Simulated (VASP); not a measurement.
Input of a VASP 6.6.1 run:

INCAR

```
SYSTEM = AlGa
PREC = Accurate ; ENCUT = 500
EDIFF = 1E-6 ; ISMEAR = 0
SIGMA = 0.1 ; LREAL = .False.
LASPH = .True. ; NELM = 120
ALGO = Normal ; ISIF = 2
LWAVE = .False. ; LCHARG = .False.
GGA = PE ; NBANDS = 15
GGA_COMPAT = .False.
```

The input KPOINTS:

```
regular mesh
0
Gamma
  6 6 6
  0 0 0
```

Contents of POSCAR:

```
AlGa
1.0
    0.0000000000      2.5683890900      2.5683890900
    2.5683890900      0.0000000000      2.5683890900
    2.5683890900      2.5683890900      0.0000000000
Al Ga
1 1
Direct
    0.5000000000      0.5000000000      0.5000000000
    0.0000000000      0.0000000000      0.0000000000
```

Potentials or basis: VASP PAW PBE potentials, release 64 (Al, Ga_d).

Command:

```sh
$ cat potpaw_PBE.64/Al/POTCAR potpaw_PBE.64/Ga_d/POTCAR > POTCAR
$ mpirun -np 1 vasp_std > vasp.out
```

Task: Estimate the pressure.

Result: 10.5 GPa.

Task: Estimate the band gap on the k mesh.

Result: Zero (bands 8 and 9 overlap by 5.73 eV).

Caveat: the cell stands under pressure.

Timing: the PBE single point behind this (2 atoms in its input) took 8.6 s on one MPI rank of Intel Xeon 8481C. The host was shared with other jobs.
